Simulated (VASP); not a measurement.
Set up this calculation in VASP 6.6.1, as the native input.

```yaml
Task: single point
Functional: PBE
Dispersion: D3(BJ)
Potentials_or_basis: VASP PAW PBE potentials, release 64 (S, Zr_sv)
Cutoff: 400 eV
k_mesh: 9 × 9 × 1
Occupations: gaussian, width 0.05 eV
Spin: no spin polarisation
Dipole_correction: yes
Further_INCAR_settings: ALGO = Normal; EDIFF = 1e-06; NBANDS = 33; NELMDL = -8
```

The structure of ZrS2 lies in POSCAR:

```
ZrS2
1.0
    3.6488385572      0.0000000000      0.0000000000
   -1.8244192786      3.1599868848      0.0000000000
    0.0000000000      0.0000000000     23.3343004398
S Zr
4 2
Direct
    0.6666666667      0.3333333333      0.1928491498
    0.3333333333      0.6666666667      0.3178646919
    0.6666666667      0.3333333333      0.4661442604
    0.3333333333      0.6666666667      0.5911598025
    0.0000000000      0.0000000000      0.2553569208
    0.0000000000      0.0000000000      0.5286520314
```

This cell differs from its parent crystal: layers slid over each other.

One way to write it, as run:

INCAR

```
SYSTEM = ZrS2
ALGO     = Normal         ! electronic algorithm
DIPOL    = 0.5 0.5 0.392
EDIFF    = 1E-6           ! SCF threshold, eV
ENCUT    = 400            ! plane-wave cutoff, eV
GGA      = PE             ! functional
GGA_COMPAT= .False.      
IDIPOL   = 3            
ISIF     = 2              ! what is computed and relaxed
ISMEAR   = 0              ! smearing method
IVDW     = 12             ! dispersion correction
LASPH    = .True.         ! aspherical terms in the spheres
LCHARG   = .False.        ! write CHGCAR
LDIPOL   = .True.       
LREAL    = .False.        ! projectors in reciprocal space
LWAVE    = .False.        ! write WAVECAR
NBANDS   = 33             ! bands
NELM     = 120            ! most SCF steps
NELMDL   = -8           
PREC     = Accurate       ! precision mode
SIGMA    = 0.05           ! smearing width, eV
```

KPOINTS

```
k-points
0
Gamma
  9 9 1
  0 0 0
```

Potentials or basis: VASP PAW PBE potentials, release 64 (S, Zr_sv).

Command:

```console
$ cat potpaw_PBE.64/S/POTCAR potpaw_PBE.64/Zr_sv/POTCAR > POTCAR
$ mpirun -np 1 vasp_std > vasp.out
```

Results of the run:

```
Largest force              : 0.081 eV/Å
Band gap on the k mesh     : 1.08 eV (least direct gap 1.67 eV)
Dispersion energy per atom : -0.282 eV
```

Caveat: the cell differs from its parent crystal (layers slid over each other).

It took 4.4 min on 1 thread of Intel(R) Xeon(R) Processor (Emerald Rapids), on a shared host, peak memory 0.32 GiB.
